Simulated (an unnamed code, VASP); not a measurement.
## CaIrO3 in VASP and in the unnamed code

```
CELL_PARAMETERS angstrom
1.56344 4.92587 0.00000
1.56344 -4.92587 0.00000
0.00000 0.00000 -7.27746
ATOMIC_POSITIONS crystal
Ca 0.24834 0.75166 0.00948
Ca 0.75166 0.24834 0.50948
Ir 0.00004 0.99996 0.75953
Ir 0.99996 0.00004 0.25953
O 0.92404 0.07596 0.00951
O 0.07596 0.92404 0.50951
O 0.62682 0.37318 0.80975
O 0.37318 0.62682 0.30975
O 0.62679 0.37321 0.20930
O 0.37321 0.62679 0.70930
```

Alike in both runs: functional r2SCAN; k mesh 6 × 6 × 3; no spin polarisation.

The unnamed code relaxed the structure, and its values are those at the end. VASP's run is a single point on that final structure, the one shown.

```csv
,VASP,unnamed code
version,VASP 6.6.1,unnamed code
potentials or method,"VASP PAW PBE potentials, release 64 (Ca_sv, Ir_sv_GW, O)",PAW plane waves
plane-wave cutoff (eV),770,500
occupations,"fermi-dirac, width 0.1 eV",fermi-dirac
valence electrons in the cell,90,90
```

VASP gave:

| Property | Result |
| --- | --- |
| pressure (GPa) | 2.0 |
| rms of the force components (eV/Å) | 0.022 |

Task: What did the unnamed code give for the same quantities?

Result: Pressure (GPa): 1.5; rms of the force components (eV/Å): 0.003.

VASP's potentials were made for PBE, not for r2SCAN. The unnamed code's warnings: stress scf threshold loose.

Spin-orbit coupling is off throughout.
